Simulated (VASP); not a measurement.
A run of VASP 6.6.1 is set up as follows.

File POSCAR:

```
Pt
1.0
    0.0000000000      1.9600000000      1.9600000000
    1.9600000000      0.0000000000      1.9600000000
    1.9600000000      1.9600000000      0.0000000000
Pt
1
Direct
    0.0000000000      0.0000000000      0.0000000000
```

The input INCAR.step1:

```
ALGO = Normal
EDIFF = 1E-5
EDIFFG = -0.005
ENCUT = 550
GGA = PE
GGA_COMPAT = False
IBRION = 2
ISIF = 3
ISMEAR = -1
LASPH = True
LCHARG = False
LREAL = False
LWAVE = True
NELM = 120
NELMIN = 4
NSW = 100
PREC = Accurate
SIGMA = 0.05
```

INCAR.step2

```
ALGO = Normal
EDIFF = 1E-7
EDIFFG = -0.01
ENCUT = 550
GGA_COMPAT = False
IBRION = 2
ISIF = 3
ISMEAR = -1
ISTART = 1
LASPH = True
LCHARG = False
LMIXTAU = True
LREAL = False
LWAVE = False
METAGGA = R2SCAN
NELM = 120
NELMIN = 4
NSW = 50
PREC = Accurate
PSTRESS = 100.0
SIGMA = 0.05
```

File KPOINTS:

```
k-points
0
Gamma
  10 10 10
```

Potentials or basis: VASP PAW PBE potentials, release 64 (Pt).

The run is started by

```sh
$ cat potpaw_PBE.64/Pt/POTCAR > POTCAR
$ cp INCAR.step1 INCAR
$ mpirun -np 1 vasp_std > vasp.out
$ cp INCAR.step2 INCAR
$ mpirun -np 1 vasp_std > vasp.out
```

(1) What does it give for the space group after relaxing (to 0.1 Å)?

(2) What does it give for the relaxed volume?

(3) What does it give for the band gap on the k mesh?

(4) Predict the relaxed cell.

## Answers

(1) Fm-3m (No. 225).

(2) 14.84 Å³/atom.

(3) zero (bands 5 and 6 overlap by 2.42 eV).

(4) a = 2.758 Å, b = 2.758 Å, c = 2.758 Å, α = 60.00°, β = 60.00°, γ = 60.00°.

Caveat: the cell is relaxed towards a set pressure, so the run minimises the enthalpy, not the energy; the PAW data sets were made with another functional, which shifts forces and pressure a little; spin-orbit coupling is left out, which moves the levels of the heavy elements.

Timing: the r2SCAN cell relaxation behind this needed 2.8 min (wall time) on one MPI rank of Intel Xeon 8259CL. The host was shared with other jobs, which can slow a run.
